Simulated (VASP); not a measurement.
# C21O in VASP: notebook

Runs on C21O. Level: PBE+D3(BJ). Tasks: single point.

All numbers are computed with VASP 6.6.1; they aren't measurements. Logs are shortened: lines on timing, memory, paths and dates and some standing lists are left out, and cuts for length are marked.

### Step 1. The cell of the first run

The cell holds a slab with vacuum, 22 atoms: a = 4.930 Å, b = 6.611 Å, c = 23.046 Å, α = 90.00°, β = 90.00°, γ = 90.00°.

### Step 2. Single point, PBE+D3(BJ)

The input, INCAR:

```
SYSTEM = C21O
ALGO     = Normal         ! electronic algorithm
DIPOL    = 0.5 0.5 0.299
EDIFF    = 1E-6           ! SCF threshold, eV
ENCUT    = 520            ! plane-wave cutoff, eV
GGA      = PE             ! functional
IDIPOL   = 3            
ISIF     = 2              ! what is computed and relaxed
ISMEAR   = 0              ! smearing method
IVDW     = 12             ! dispersion correction
LASPH    = .TRUE.         ! aspherical terms in the spheres
LCHARG   = .FALSE.        ! write CHGCAR
LDIPOL   = .TRUE.       
LREAL    = Auto         
LWAVE    = .FALSE.        ! write WAVECAR
NBANDS   = 62             ! bands
NELM     = 60             ! most SCF steps
PREC     = Accurate       ! precision mode
SIGMA    = 0.05           ! smearing width, eV
```

The input, KPOINTS:

```
k-points
0
G
  6 4 1
  0 0 0
```

The input, POSCAR:

```
C21O
1.0
    4.9298676348      0.0000000000      0.0000000000
    0.0000000000      6.6106466029      0.0000000000
    0.0000000000      0.0000000000     23.0462285946
C O
21 1
Direct
    0.2500000000      0.6298229082      0.1735641901
    0.7500000000      0.6298229082      0.1735641901
    0.0000000000      0.5373434205      0.1893644698
    0.5000000000      0.5373434205      0.1893644698
    0.0000000000      0.3522116844      0.2208793344
    0.5000000000      0.3522116844      0.2208793344
    0.2500000000      0.2597321967      0.2366796141
    0.7500000000      0.2597321967      0.2366796141
    0.2500000000      0.0746004606      0.2681944787
    0.7500000000      0.0746004606      0.2681944787
    0.0000000000      0.9836592811      0.2844332683
    0.5000000000      0.9836592811      0.2844332683
    0.0000000000      0.7989713350      0.3169069768
    0.5000000000      0.7989713350      0.3169069768
    0.2500000000      0.7082723620      0.3324707277
    0.7500000000      0.7082723620      0.3324707277
    0.2500000000      0.5151741001      0.3643514146
    0.7500000000      0.5151741001      0.3643514146
    0.0000000000      0.4319289200      0.3773384682
    0.5000000000      0.4319289200      0.3773384682
    0.1250000000      0.9319289200      0.5443940011
    0.1250000000      0.9319289200      0.4944942964
```

Potentials or basis: VASP PAW PBE potentials, release 64 (C, O).

Run with:

```console
$ cat potpaw_PBE.64/C/POTCAR potpaw_PBE.64/O/POTCAR > POTCAR
$ mpirun -np 1 vasp_std > vasp.out
```

OUTCAR:

```text
SYSTEM = C21O
   EDIFF = 1E-6
   ENCUT = 520
   GGA = PE
   ISIF = 2
   ISMEAR = 0
   IVDW = 12
   LASPH = .TRUE.
   LREAL = Auto
   NELM = 60
   PREC = Accurate
 IVDW          = 12

 ion  position               nearest neighbor table
   1  0.250  0.630  0.174-   3 1.42   4 1.42
   2  0.750  0.630  0.174-   3 1.42   4 1.42
   3  0.000  0.537  0.189-   5 1.42   2 1.42   1 1.42
   4  0.500  0.537  0.189-   6 1.42   2 1.42   1 1.42
   5  0.000  0.352  0.221-   3 1.42   7 1.42   8 1.42
   6  0.500  0.352  0.221-   4 1.42   7 1.42   8 1.42
   7  0.250  0.260  0.237-   9 1.42   6 1.42   5 1.42
   8  0.750  0.260  0.237-  10 1.42   6 1.42   5 1.42
[... 8 lines left out ...]
  17  0.250  0.515  0.364-  19 1.38  20 1.38  15 1.47
  18  0.750  0.515  0.364-  19 1.38  20 1.38  16 1.47
  19  0.000  0.432  0.377-  17 1.38  18 1.38
  20  0.500  0.432  0.377-  17 1.38  18 1.38
  21  0.125  0.932  0.544-  22 1.15
  22  0.125  0.932  0.494-  21 1.15

  LATTYP: Found a simple orthorhombic cell.
 ALAT       =     4.9298676348
 B/A-ratio  =     1.3409379506
 C/A-ratio  =     4.6748169123

  Lattice vectors:

 A1 = (   4.9298676348,   0.0000000000,   0.0000000000)
 A2 = (   0.0000000000,   6.6106466029,   0.0000000000)
 A3 = (   0.0000000000,   0.0000000000,  23.0462285946)

Analysis of symmetry for initial positions (statically):
=====================================================================
 Subroutine PRICEL returns:
 Original cell was already a primitive cell.

 Routine SETGRP: Setting up the symmetry group for a
 simple orthorhombic supercell.

 Subroutine GETGRP returns: Found  1 space group operations
 (whereof  1 operations were pure point group operations)
 out of a pool of  8 trial point group operations.

The static configuration has the point symmetry C_1 .

Analysis of symmetry for dynamics (positions and initial velocities):
=====================================================================
 Subroutine PRICEL returns:
 Original cell was already a primitive cell.

 Routine SETGRP: Setting up the symmetry group for a
 simple orthorhombic supercell.

 Subroutine GETGRP returns: Found  1 space group operations
 (whereof  1 operations were pure point group operations)
 out of a pool of  8 trial point group operations.

The dynamic configuration has the point symmetry C_1 .

 Subroutine INISYM returns: Found  1 space group operations
 (whereof  1 operations are pure point group operations),
 and found     1 'primitive' translations

----------------------------------------------------------------------------------------

                                     Primitive cell

  volume of cell :     751.0677

  direct lattice vectors                    reciprocal lattice vectors
     4.929867635  0.000000000  0.000000000     0.202845203  0.000000000  0.000000000
     0.000000000  6.610646603  0.000000000     0.000000000  0.151271133  0.000000000
     0.000000000  0.000000000 23.046228595     0.000000000  0.000000000  0.043391048

  length of vectors
     4.929867635  6.610646603 23.046228595     0.202845203  0.151271133  0.043391048

  position of ions in fractional coordinates (direct lattice)
     0.250000000  0.629822908  0.173564190
     0.750000000  0.629822908  0.173564190
     0.000000000  0.537343421  0.189364470
     0.500000000  0.537343421  0.189364470
     0.000000000  0.352211684  0.220879334
     0.500000000  0.352211684  0.220879334
[... 14 lines left out ...]
     0.125000000  0.931928920  0.544394001
     0.125000000  0.931928920  0.494494296

  ion indices of the primitive-cell ions
   primitive index   ion index
                 1           1
                 2           2
                 3           3
                 4           4
                 5           5
                 6           6
[... 14 lines left out ...]
                21          21
                22          22

----------------------------------------------------------------------------------------

 KPOINTS: k-points

Automatic generation of k-mesh.
 Grid dimensions read from file:
 generate k-points for:    6    4    1

 Generating k-lattice:

  Cartesian coordinates                     Fractional coordinates (reciprocal lattice)
     0.033807534  0.000000000  0.000000000     0.166666667  0.000000000  0.000000000
     0.000000000  0.037817783  0.000000000     0.000000000  0.250000000  0.000000000
     0.000000000  0.000000000  0.043391048     0.000000000  0.000000000  1.000000000

  Length of vectors
     0.033807534  0.037817783  0.043391048

  Shift w.r.t. Gamma in fractional coordinates (k-lattice)
     0.000000000  0.000000000  0.000000000

 Subroutine IBZKPT returns following result:
 ===========================================

 Found     14 irreducible k-points:

 Following reciprocal coordinates:
            Coordinates               Weight
  0.000000  0.000000  0.000000      1.000000
  0.166667  0.000000  0.000000      2.000000
  0.333333  0.000000  0.000000      2.000000
  0.500000  0.000000  0.000000      1.000000
  0.000000  0.250000  0.000000      2.000000
  0.166667  0.250000  0.000000      2.000000
  0.166667 -0.250000  0.000000      2.000000
  0.333333  0.250000  0.000000      2.000000
  0.333333 -0.250000  0.000000      2.000000
  0.500000  0.250000  0.000000      2.000000
  0.000000  0.500000  0.000000      1.000000
  0.166667  0.500000  0.000000      2.000000
  0.333333  0.500000  0.000000      2.000000
  0.500000  0.500000  0.000000      1.000000
   k-points           NKPTS =     14   k-points in BZ     NKDIM =     14   number of bands    NBANDS=     62
   number of dos      NEDOS =    301   number of ions     NIONS =     22
   total plane-waves  NPLWV = 360000
   dimension x,y,z NGX =    40 NGY =   50 NGZ =  180
   dimension x,y,z NGXF=    80 NGYF=  100 NGZF=  360
   ions per type =              21   1
   NGX,Y,Z   is equivalent  to a cutoff of  13.49, 12.57, 12.98 a.u.
   NGXF,Y,Z  is equivalent  to a cutoff of  26.98, 25.15, 25.97 a.u.
 SYSTEM =  C21O
   PREC   = accura    normal or accurate (medium, high low for compatibility)
   ISTART =      0    job   : 0-new  1-cont  2-samecut
   ICHARG =      2    charge: 1-file 2-atom 10-const
   ISPIN  =      1    spin polarized calculation?
   LNONCOLLINEAR =      F non collinear calculations
   LSORBIT =      F    spin-orbit coupling
   LASPH  =      T    aspherical Exc in radial PAW
   ENCUT  =  520.0 eV  38.22 Ry    6.18 a.u.   9.17 12.29 42.85*2*pi/ulx,y,z
   NELM   =     60;   NELMIN=  2; NELMDL= -5     # of ELM steps
   EDIFF  = 0.1E-05   stopping-criterion for ELM
   LREAL  =      T    real-space projection
   EDIFFG = 0.1E-04   stopping-criterion for IOM
   NSW    =      0    number of steps for IOM
   IBRION =     -1    ionic relax: 0-MD 1-quasi-New 2-CG
   NFREE  =      0    steps in history (QN), initial steepest desc. (CG)
   ISIF   =      2    stress and relaxation
   ISYM   =      2    0-nonsym 1-usesym 2-fastsym
   POTIM  = 0.5000    time-step for ionic-motion
   TEBEG  =    0.0;   TEEND  =   0.0 temperature during run
   PSTRESS=    0.0 pullay stress
   NELECT =      90.0000    total number of electrons
   NUPDOWN=      -1.0000    fix difference up-down
   EMIN   =  10.00;   EMAX   =-10.00  energy-range for DOS
   EFERMI =   0.00;   METHOD = LEGACY
   ISMEAR =     0;   SIGMA  =   0.05  broadening in eV -4-tet -1-fermi 0-gaus
   EFERMI_NEDOS =   21; number of points for ismear=-14 and -15
   IALGO  =     38    algorithm
   IMIX   =      4    mixing-type and parameters
     AMIX     =   0.40;   BMIX     =  1.00
     AMIX_MAG =   1.60;   BMIX_MAG =  1.00
  volume/ion in A,a.u.               =      34.14       230.38
  Fermi-wavevector in a.u.,A,eV,Ry     =   0.807104  1.525205  8.863057  0.651416
  Thomas-Fermi vector in A             =   1.915661
   LORBIT       =      0    0 simple, 1 ext, 2 COOP (PROOUT), +10 PAW based schemes
   GGA     = PE    functional components
   LHFCALC =     F    Hartree Fock is set to
   AEXX    =    0.0000 exact exchange contribution
   IVDW    =    12    specifies the selected vdW correction
   LEPSILON=     F    determine dielectric tensor
   LRPA    =     F    only Hartree local field effects (RPA)
 non-spin polarized calculation
 Gauss-broadening in eV      SIGMA  =   0.05
  energy-cutoff  :      520.00
  volume of cell :      751.07
 maximum number of plane-waves:     20276
 NGX is ok and might be reduce to    40

 dipolmoment           0.000000      0.000000      0.015116 electrons x Angstroem

 number of electron      90.0000010 magnetization

 dipolmoment           0.000000      0.000000     -0.045846 electrons x Angstroem

 Free energy of the ion-electron system (eV)
  ---------------------------------------------------
  ext. energy  EPLUGINS =         0.00000000
  ---------------------------------------------------
  free energy    TOTEN  =      -186.09893565 eV

  energy without entropy =     -186.07788134  energy(sigma->0) =     -186.08840850

 E-fermi :  -3.0684     XC(G=0):  -3.5975

 val. band max:       -3.0709784156   @ k =   0.0000   0.2500   0.0000
 cond. band min:      -3.0580758330   @ k =   0.3333   0.0000   0.0000
 fundamental gap:      0.0129025825
 Fermi energy:        -3.0684023294

 k-point     1 :       0.0000    0.0000    0.0000
  band No.  band energies     occupation
      1     -26.9645      2.00000
      2     -22.0794      2.00000
      3     -21.3438      2.00000
      4     -20.3127      2.00000
      5     -18.9970      2.00000
      6     -17.8225      2.00000
[... 49 lines left out ...]
     56       1.5030      0.00000
     57       1.9084      0.00000

 k-point     2 :       0.1667    0.0000    0.0000
  band No.  band energies     occupation
      1     -26.9643      2.00000
      2     -21.9565      2.00000
      3     -21.2229      2.00000
      4     -20.1939      2.00000
      5     -19.0707      2.00000
      6     -18.8822      2.00000
[... 713 lines left out ...]
  band No.  band energies     occupation
      1     -26.9638      2.00000
      2     -20.8977      2.00000
      3     -20.8969      2.00000
      4     -20.3792      2.00000
      5     -20.3787      2.00000
      6     -19.2906      2.00000
[... 49 lines left out ...]
     56       3.1406      0.00000
     57       3.5163      0.00000
 [bands above 57 left out]

------------------------ aborting loop because EDIFF is reached ----------------------------------------

 vacuum level on the upper side and lower side of the slab       (xc-potential included)        -0.231        -0.002

 Edisp (eV)   -2.18207

 E8    (eV) :    -0.6478

  FORCE on cell =-STRESS in cart. coord.  units (eV):
  Direction    XX          YY          ZZ          XY          YZ          ZX
  --------------------------------------------------------------------------------------
  -------------------------------------------------------------------------------------
  Total       3.52354    -0.05684    -0.85780    -0.00158    -0.46210    -0.00072
  in kB       7.51642    -0.12125    -1.82986    -0.00337    -0.98575    -0.00153
  external pressure =        1.86 kB  Pullay stress =        0.00 kB

 VOLUME and BASIS-vectors are now :
 -----------------------------------------------------------------------------
  energy-cutoff  :      520.00
  volume of cell :      751.07
      direct lattice vectors                 reciprocal lattice vectors
     4.929867635  0.000000000  0.000000000     0.202845203  0.000000000  0.000000000
     0.000000000  6.610646603  0.000000000     0.000000000  0.151271133  0.000000000
     0.000000000  0.000000000 23.046228595     0.000000000  0.000000000  0.043391048

 POSITION                                       TOTAL-FORCE (eV/Angst)
 -----------------------------------------------------------------------------------
      1.23247      4.16354      4.00000         0.000074     -1.692766      1.103506
      3.69740      4.16354      4.00000        -0.000075     -1.692690      1.103409
      0.00000      3.55219      4.36414         0.000031      2.641463     -1.645331
      2.46493      3.55219      4.36414        -0.000032      2.641349     -1.645248
      0.00000      2.32835      5.09044         0.000004     -1.096684      0.622726
      2.46493      2.32835      5.09044        -0.000003     -1.096639      0.622825
[... 14 lines left out ...]
      0.61623      6.16065     12.54623         0.000000      0.006833     -0.738378
      0.61623      6.16065     11.39623        -0.000150     -0.013928      0.685236
 -----------------------------------------------------------------------------------
    total drift:                               -0.000003     -0.034458     -0.005047

  FREE ENERGIE OF THE ION-ELECTRON SYSTEM (eV)
  ---------------------------------------------------
  free  energy   TOTEN  =      -188.2810058461 eV

  energy  without entropy=     -188.2599515345  energy(sigma->0) =     -188.27047869

 vacuum level on the upper side and lower side of the slab         2.343         2.589
```

Wall time 18 min (1 thread of Intel Xeon Platinum 8488C (Sapphire Rapids), shared host); peak memory 0.89 GiB.

What came out:

```
Free energy                : -188.2810 eV
Largest force              : 3.112 eV/Å
Band gap on the k mesh     : zero (bands 45 and 46 overlap by 0.12 eV)
Dispersion energy per atom : -0.099 eV
```

Forces on the atoms (eV/Å):
```
C    0.000 -1.693  1.104
C    0.000 -1.693  1.103
C    0.000  2.641 -1.645
C    0.000  2.641 -1.645
C    0.000 -1.097  0.623
C    0.000 -1.097  0.623
C    0.000  0.361 -0.316
C    0.000  0.361 -0.316
C    0.000 -0.243  0.251
C    0.000 -0.244  0.251
C    0.000  0.111 -0.063
C    0.000  0.112 -0.064
C    0.001 -0.114  0.075
C   -0.002 -0.115  0.074
C   -0.003  0.108 -0.063
C    0.003  0.110 -0.064
C    0.000 -0.238  0.116
C    0.001 -0.234  0.115
C    0.000  0.167 -0.052
C    0.000  0.160 -0.052
C    0.000  0.007 -0.738
O    0.000 -0.014  0.685
```

### Step 3. Single point, PBE+D3(BJ)

The input, INCAR:

```
ALGO = Normal ; DIPOL = 0.5 0.5 0.299
EDIFF = 1E-7 ; ENCUT = 520
GGA = PE ; IDIPOL = 3
ISIF = 2 ; ISMEAR = 0
IVDW = 12 ; LASPH = T
LCHARG = F ; LDIPOL = T
LREAL = Auto ; LWAVE = F
NBANDS = 62 ; NELM = 100
PREC = Accurate ; SIGMA = 0.05
```

The input, KPOINTS:

```
k-points
0
Gamma
  6 4 1
```

Edit POSCAR of step 2 so:

```diff
@@ -28,3 +28,3 @@
     0.5000000000      0.4319289200      0.3773384682
-    0.1250000000      0.9319289200      0.5443940011
-    0.1250000000      0.9319289200      0.4944942964
+    0.1250000000      0.6819289200      0.5443940011
+    0.1250000000      0.6819289200      0.4944942964
```

Potentials or basis: VASP PAW PBE potentials, release 64 (C, O).

Run with:

```console
$ cat potpaw_PBE.64/C/POTCAR potpaw_PBE.64/O/POTCAR > POTCAR
$ mpirun -np 1 vasp_std > vasp.out
```

It took 18 min on 1 thread of Intel Xeon Platinum 8488C (Sapphire Rapids), shared host; peak memory 0.9 GiB.

The run converged. Its results:

| Quantity | Value |
| --- | --- |
| Free energy | -188.2790 eV |
| Largest force | 3.113 eV/Å |
| Band gap on the k mesh | zero (bands 45 and 46 overlap by 0.12 eV) |
| Dispersion energy per atom | -0.100 eV |

Forces in eV/Å, atoms in the order of the input:
```
C    0.000 -1.694  1.104
C    0.000 -1.694  1.104
C    0.000  2.642 -1.646
C    0.000  2.642 -1.646
C    0.000 -1.098  0.623
C    0.000 -1.098  0.623
C    0.000  0.361 -0.317
C    0.000  0.361 -0.317
C    0.000 -0.243  0.249
C    0.000 -0.243  0.250
C    0.000  0.111 -0.064
C    0.000  0.112 -0.065
C    0.000 -0.113  0.077
C    0.001 -0.116  0.074
C   -0.001  0.086 -0.055
C    0.002  0.107 -0.060
C    0.011 -0.265  0.077
C    0.007 -0.239  0.115
C    0.002  0.164 -0.089
C   -0.017  0.173 -0.059
C    0.001 -0.001 -0.722
O   -0.005  0.045  0.742
```

Levels at points of the mesh, in eV from the Fermi level:
```csv
k point,band 41,band 42,band 43,band 44,band 45,band 46,band 47,band 48,band 49,band 50
"(0.00, 0.00, 0.00)",-1.97,-1.95,-0.53,-0.33,0.03,0.17,0.41,0.84,2.29,2.56
"(0.50, 0.00, 0.00)",-2.24,-1.10,-1.10,-0.14,-0.14,-0.04,-0.04,2.19,2.19,2.81
"(0.00, 0.50, 0.00)",-1.76,-1.73,-0.53,-0.33,0.03,0.18,0.53,0.96,2.19,2.42
"(0.50, 0.50, 0.00)",-2.87,-1.28,-1.28,-0.14,-0.14,-0.04,-0.03,2.25,2.25,2.82
```
